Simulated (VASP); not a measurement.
Write the native input for VASP 6.6.1 that does the following.

* Task: single point
* Functional: PBEsol
* Potentials or basis: VASP PAW PBE potentials, release 64 (Mg, O)
* Cutoff: 600 eV
* k mesh: 10 × 10 × 3
* Occupations: gaussian, width 0.05 eV
* Spin: no spin polarisation
* Dipole correction: no
* Further INCAR settings: ALGO = Normal; EDIFF = 1e-06; NBANDS = 31

The structure of MgO2 lies in POSCAR:

```
MgO2
1.0
   -1.5839843869     -2.7435414365      0.0000000000
    1.5839843869     -2.7435414365      0.0000000000
    0.0000000000      0.0000000000     10.3706364890
Mg O
3 6
Direct
    1.0000000000      1.0000000000      0.0000000000
    0.3333333333      0.3333333333      0.3333333333
    0.6666666667      0.6666666667      0.6666666667
    1.0000000000      1.0000000000      0.4291840376
    0.3333333333      0.3333333333      0.7625173709
    0.6666666667      0.6666666667      0.0958507043
    1.0000000000      1.0000000000      0.5708159624
    0.3333333333      0.3333333333      0.9041492957
    0.6666666667      0.6666666667      0.2374826291
```

One way to write it, as run:

INCAR

```
  PREC = Accurate
  ENCUT = 600
  EDIFF = 1E-6
  ISMEAR = 0
  SIGMA = 0.05
  LREAL = False
  LASPH = True
  NELM = 120
  ALGO = Normal
  ISIF = 2
  LWAVE = False
  LCHARG = False
  GGA = PS
  NBANDS = 31
  GGA_COMPAT = False
```

KPOINTS

```
Automatic mesh
0
Gamma
  10 10 3
```

Potentials or basis: VASP PAW PBE potentials, release 64 (Mg, O).

The run is started by

```sh
$ cat potpaw_PBE.64/Mg/POTCAR potpaw_PBE.64/O/POTCAR > POTCAR
$ mpirun -np 1 vasp_std > vasp.out
```

It gave:

```yaml
Pressure: -0.3 GPa
Largest_force: 0.221 eV/Å
Band_gap_on_the_k_mesh: 2.52 eV
```

Caveat: the PAW data sets were made with another functional, which shifts forces and pressure a little.

Wall time 3.1 min on 1 thread of Intel Xeon 8481C, on a shared host, peak memory 0.29 GiB.
